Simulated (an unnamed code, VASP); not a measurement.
This is a calculation of CuSn3 for the unnamed code.

Contents of input.yaml:

```yaml
crystal:
  lattice:
    - [-2.2838338198, 2.2838338198, 4.9662322526]
    - [2.2838338198, -2.2838338198, 4.9662322526]
    - [2.2838338198, 2.2838338198, -4.9662322526]
  atoms:
    - { symbol: Sn, position: [0.5, 0.5, 0.0] }
    - { symbol: Sn, position: [0.25, 0.75, 0.5] }
    - { symbol: Sn, position: [0.75, 0.25, 0.5] }
    - { symbol: Cu, position: [0.0, 0.0, 0.0] }
kpoints:
  mp_grid: { grid: [8, 8, 8] }
scf:
  occupations: { method: fermi_dirac, width: 0.05 }
hamiltonian:
  xc: pbesol
  pseudopotentials: { kind: all_electron, lapw: { basis_error: 0.001 } }
output:
  forces: true
  stress: true
  eigenvalues: true
```

Potentials or basis: all-electron LAPW, scalar-relativistic.

Launch:

```bash
$ dft run input.yaml --threads 2 --pin off --max-ram 8192MiB --backend cpu --events-out ev --progress --plain --runs-dir out
```

**Question.** Translate it to VASP 6.6.1. Potentials there: VASP PAW PBE potentials, release 64 (Sn_d, Cu).

**Answer.** As run (the cutoff follows the program's own potentials):

The input INCAR:

```
SYSTEM = CuSn3
PREC = Accurate
ENCUT = 520
EDIFF = 1E-6
ISMEAR = -1
SIGMA = 0.05
LREAL = .FALSE.
LASPH = .TRUE.
NELM = 80
ALGO = Fast
ISIF = 2
LWAVE = .FALSE.
LCHARG = .FALSE.
GGA = PS
NBANDS = 34
```

The input KPOINTS:

```
Automatic mesh
0
G
  8 8 8
  0 0 0
```

The input POSCAR:

```
CuSn3
1.0
   -2.2838338198      2.2838338198      4.9662322526
    2.2838338198     -2.2838338198      4.9662322526
    2.2838338198      2.2838338198     -4.9662322526
Sn Cu
3 1
Direct
    0.5000000000      0.5000000000      0.0000000000
    0.2500000000      0.7500000000      0.5000000000
    0.7500000000      0.2500000000      0.5000000000
    0.0000000000      0.0000000000      0.0000000000
```

Potentials or basis: VASP PAW PBE potentials, release 64 (Sn_d, Cu).

Launch:

```sh
$ cat potpaw_PBE.64/Sn_d/POTCAR potpaw_PBE.64/Cu/POTCAR > POTCAR
$ mpirun -np 1 vasp_std > vasp.out
```

Both were run:

|  | VASP | unnamed code | unnamed code less VASP |
| --- | --- | --- | --- |
| gap on the k mesh at the Fermi level (eV) | none | none | - |
| pressure (GPa) | -6.3 | -6.3 | +0.06 |
| traceless stress, the component that is largest in VASP (GPa) | -0.19 | -0.19 | +0.003 |

VASP's potentials were made for PBE, not for PBEsol. A gap of «none» marks a metal or a gap that the smearing closes. The unnamed code ran all-electron here, and VASP with PAW potentials.

Cost of the runs:

- unnamed code: 15 s of wall time on 2 threads of an Intel Xeon 6975P-C (Granite Rapids), started by `dft run input.yaml --threads 2 --pin off --max-ram 8192MiB --backend cpu --events-out ev --progress --plain --runs-dir out`.

Each run was timed once on a shared host, so it is rough. A time includes anything else that the run computed. The unnamed code was a development build.
